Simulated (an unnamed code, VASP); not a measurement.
# Two plane-wave programs on Ge

```
Ge
1.0
     4.22400    0.00000    0.00000
    -2.11200    3.65809    0.00000
     0.00000    0.00000   28.00000
Ge
2
Direct
  0.33333 0.66667 0.51832
  0.66667 0.33333 0.48168
```

Alike in both runs: task single point; functional PBE; dispersion D3(BJ); k mesh 12 × 12 × 1; occupations gaussian, width 0.1 eV; no spin polarisation.

|  | VASP | unnamed code |
| --- | --- | --- |
| version | VASP 6.6.1 | unnamed code |
| potentials or method | VASP PAW PBE potentials, release 64 (Ge_d) | scalar-relativistic, plane waves, PAW |
| plane-wave cutoff (eV) | 520 | 420 |
| valence electrons in the cell | 28 | 28 |

|  | VASP | unnamed code | unnamed code less VASP |
| --- | --- | --- | --- |
| gap on the k mesh at the Fermi level (eV) | none | none | - |
| rms of the force components (eV/Å) | 0.836 | 0.836 | +0.0001 |

Atom by atom the forces differ by 0.000 eV/Å (rms over components). A gap of «none» marks a metal or a gap that the smearing closes.

Cost of the runs:

- unnamed code: 16 s of wall time on 1 thread of an Arm Neoverse N1, started by `dft run input.yaml --threads 1 --pin off --max-ram 3072MiB --backend cpu --events-out ev --progress --plain --runs-dir out`.

Each run was timed once on a shared host, so it is rough. A time includes anything else that the run computed. The unnamed code was a development build. These times show the scale of the cost.
